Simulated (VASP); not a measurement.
A run of VASP 6.6.1:

File INCAR:

```
SYSTEM = MgO
ALGO = Normal
DIPOL = 0.5 0.5 0.381
EDIFF = 1E-6
ENCUT = 520
GGA = PE
GGA_COMPAT = .False.
IDIPOL = 3
ISIF = 2
ISMEAR = 0
IVDW = 12
LASPH = .True.
LCHARG = .False.
LDIPOL = .True.
LREAL = .False.
LWAVE = .False.
NBANDS = 16
NELM = 120
NELMDL = -8
PREC = Accurate
SIGMA = 0.05
```

File KPOINTS:

```
k-points
0
Gamma
  9 9 1
  0 0 0
```

File POSCAR:

```
MgO
1.0
    3.2945171183      0.0000000000      0.0000000000
   -1.6472585592      2.8531355176      0.0000000000
    0.0000000000      0.0000000000     17.5000000000
Mg O
2 2
Direct
    0.3333333333      0.6666666667      0.2571428571
    0.6666666667      1.3333333333      0.5057142857
    0.6666666667      0.3333333333      0.2571428571
    1.0000000000      1.0000000000      0.5057142857
```

Potentials or basis: VASP PAW PBE potentials, release 64 (Mg, O).

Launch:

```bash
$ cat potpaw_PBE.64/Mg/POTCAR potpaw_PBE.64/O/POTCAR > POTCAR
$ mpirun -np 1 vasp_std > vasp.out
```

Hardware: 1 thread of Intel Xeon 8481C (shared host).

Problem. Estimate the wall time of this run.

Solution. Wall time 62 s on 1 thread of Intel Xeon 8481C (shared host), peak memory 0.32 GiB. Counts: scf iterations 23, k points 12.
